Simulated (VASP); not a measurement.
A run of VASP 6.6.1 is set up as follows.

INCAR

```
SYSTEM = BaHI
PREC     = Accurate       ! precision mode
ENCUT    = 500            ! plane-wave cutoff, eV
EDIFF    = 1E-6           ! SCF threshold, eV
ISMEAR   = 0              ! smearing method
SIGMA    = 0.01           ! smearing width, eV
LREAL    = .False.        ! projectors in reciprocal space
LASPH    = .True.         ! aspherical terms in the spheres
NELM     = 120            ! most SCF steps
ALGO     = Normal         ! electronic algorithm
ISIF     = 2              ! what is computed and relaxed
LWAVE    = .False.        ! write WAVECAR
LCHARG   = .True.         ! write CHGCAR
LELF     = .True.         ! ELF
LVHAR    = .True.       
NBANDS   = 27             ! bands
GGA_COMPAT= .False.
```

KPOINTS

```
Automatic mesh
0
Gamma
  3 3 2
  0.5 0.5 0.5
```

POSCAR

```
BaHI
1.0
    4.8280000000      0.0000000000      0.0000000000
    0.0000000000      4.8280000000      0.0000000000
    0.0000000000      0.0000000000      7.8670000000
Ba H I
2 2 2
Direct
    0.0000000000      0.5000000000      0.1900000000
    0.5000000000      0.0000000000      0.8100000000
    0.0000000000      0.0000000000      0.0000000000
    0.5000000000      0.5000000000      0.0000000000
   -0.0020712510      0.5000000000      0.6800000000
    0.5000000000      0.0000000000      0.3200000000
```

Potentials or basis: VASP PAW LDA potentials, release 64 (Ba_sv, H, I).

The run is started by

```bash
$ cat potpaw_LDA.64/Ba_sv/POTCAR potpaw_LDA.64/H/POTCAR potpaw_LDA.64/I/POTCAR > POTCAR
$ mpirun -np 1 vasp_std > vasp.out
```

Task: Predict the pressure.

Result: -3.2 GPa.

Task: Estimate the band gap on the k mesh.

Result: 3.42 eV.

Task: Estimate the largest force.

Result: 0.560 eV/Å.

Forces on the atoms (eV/Å):
```
Ba  -0.001  0.000 -0.560
Ba  -0.014  0.000  0.560
H   -0.001  0.000  0.000
H   -0.003  0.000  0.000
I    0.020  0.000 -0.340
I   -0.002  0.000  0.340
```

Caveat: the cell stands under tension; spin-orbit coupling is left out, which moves the levels of the heavy elements; a shifted mesh leaves out Γ, where band edges can lie. A k mesh can miss the band edges.

The LDA single point behind this (6 atoms in its input) took 36 s of wall time on one MPI rank of Intel Xeon 8481C. The host was shared with other jobs.
